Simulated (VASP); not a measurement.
Pt:

```
CELL_PARAMETERS angstrom
2.77469 0.00000 0.00000
-1.38734 2.40295 0.00000
0.00000 0.00000 6.79657
ATOMIC_POSITIONS crystal
Pt 0.00000 0.00000 0.00000
Pt 0.33333 0.66667 0.33333
Pt 0.66667 0.33333 0.66667
```

- Program: VASP 6.6.1
- Task: relaxation of cell and atoms
- Functional: PBE
- Potentials or basis: VASP PAW PBE potentials, release 64 (Pt)
- Cutoff: 600 eV
- k mesh: 18 × 18 × 8
- Occupations: methfessel-paxton, width 0.1 eV
- Spin: no spin polarisation

At the start: pressure 9.0 GPa; volume 15.11 Å³/atom.

How do energy, volume and symmetry change on relaxing?

Over 4 steps the energy falls by 13.7 meV/atom and the volume is 15.61 Å³/atom (+3.4 %); space group Fm-3m (No. 225, to 0.1 Å) before and after.

Step by step:
```tsv
step	energy change (eV)	largest force (eV/Å)	pressure (GPa)	volume (Å³)
1	0.0000	0.0000	8.98	45.32
2	0.2098	0.0000	-17.12	51.10
3	-0.0411	0.0000	-0.27	46.89
4	-0.0412	0.0000	-0.01	46.84
```

Final structure:
```yaml
crystal:
  lattice:
    - [2.80529, 0.00000, 0.00000]
    - [-1.40265, 2.42945, 0.00000]
    - [0.00000, 0.00000, 6.87237]
  atoms:
    - { symbol: Pt, position: [0.00000, 0.00000, 0.00000] }
    - { symbol: Pt, position: [0.33333, 0.66667, 0.33333] }
    - { symbol: Pt, position: [0.66667, 0.33333, 0.66667] }
```

The PBE cell relaxation behind this (3 atoms in its input) needed 5.8 min on one MPI rank of AMD EPYC 9R45 (Zen 5). The command was `mpirun -np 1 vasp_std > vasp.out`. The host was shared with other jobs, which can slow a run.
